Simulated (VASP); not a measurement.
ZrS2, 6 atoms in the cell. The cell holds a slab with vacuum, 6 atoms: a = 3.649 Å, b = 3.649 Å, c = 23.335 Å, α = 90.00°, β = 90.00°, γ = 120.00°.  This cell differs from its parent crystal: layers slid over each other.

- Program: VASP 6.6.1
- Task: single point
- Functional: PBE
- Dispersion: D3(BJ)
- Potentials or basis: VASP PAW PBE potentials, release 64 (Zr_sv, S)
- Cutoff: 400 eV
- k mesh: 9 × 9 × 1
- Occupations: gaussian, width 0.05 eV
- Spin: no spin polarisation
- Dipole correction: yes
- Further INCAR settings: ALGO = Normal; EDIFF = 1e-06; NBANDS = 33; NELMDL = -8

Potentials or basis: VASP PAW PBE potentials, release 64 (Zr_sv, S).

Launch:

```sh
$ cat potpaw_PBE.64/Zr_sv/POTCAR potpaw_PBE.64/S/POTCAR > POTCAR
$ mpirun -np 1 vasp_std > vasp.out
```

Hardware: 1 thread of Intel(R) Xeon(R) Processor (Emerald Rapids) (shared host).

Question: How long does it take, and how much memory?

Answer: Wall time 2 min on 1 thread of Intel(R) Xeon(R) Processor (Emerald Rapids), on a shared host, peak memory 0.32 GiB. Counts: scf iterations 26, k points 12.
